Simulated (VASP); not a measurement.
Wanted: the native input for a VASP 6.6.1 run.

```
Task                   : relaxation of shape and atoms at fixed volume
Functional             : LDA
Potentials or basis    : VASP PAW LDA potentials, release 64 (Ta_pv, N)
Cutoff                 : 600 eV
k mesh                 : 9 × 9 × 8
Occupations            : gaussian, width 0.1 eV
Spin                   : no spin polarisation
Dipole correction      : no
Further INCAR settings : ALGO = Fast; EDIFF = 1e-07; IBRION = 2; EDIFFG = -0.01; NSW = 50; ISIF = 4
```

The structure of Ta2N lies in POSCAR:

```
Ta2N
1.0
    5.2806269790      0.0000000029      0.0000000000
   -2.6403134920      4.5731571102      0.0000000000
    0.0000000000      0.0000000000      4.9318308554
Ta N
6 3
Direct
    0.6669298478      0.6669298478      0.7526084312
    0.0000000000      0.3330701522      0.7526084312
    0.3330701522      0.0000000000      0.7526084312
    0.3330701522      0.3330701522      0.2473915688
    0.0000000000      0.6669298478      0.2473915688
    0.6669298478      0.0000000000      0.2473915688
    0.6666666667      0.3333333333      0.5000000000
    0.3333333333      0.6666666667      0.5000000000
    0.0000000000      0.0000000000      0.0000000000
```

The input as run:

INCAR

```
ALGO = Fast
EDIFF = 1E-7
EDIFFG = -0.01
ENCUT = 600
IBRION = 2
ISIF = 4
ISMEAR = 0
LASPH = T
LCHARG = F
LREAL = F
LWAVE = F
NELM = 100
NSW = 50
PREC = Accurate
SIGMA = 0.1
```

KPOINTS

```
k-points
0
Gamma
  9 9 8
```

Potentials or basis: VASP PAW LDA potentials, release 64 (Ta_pv, N).

Launch:

```bash
$ cat potpaw_LDA.64/Ta_pv/POTCAR potpaw_LDA.64/N/POTCAR > POTCAR
$ mpirun -np 1 vasp_std > vasp.out
```

It gave:

```yaml
Energy_gained_by_relaxing: 0.0 meV/atom
Ionic_steps: 4
Pressure_after_relaxing: -7.4 GPa
Largest_force_after_relaxing: 0.004 eV/Å
Band_gap_on_the_k_mesh: zero (an odd number of electrons rules out a gap without spin polarisation)
```

Caveat: spin-orbit coupling is left out, which moves the levels of the heavy elements.

Run time: 42 min on 1 thread of Oxide Virtual Turin-like Processor, on a shared host, peak memory 0.47 GiB.
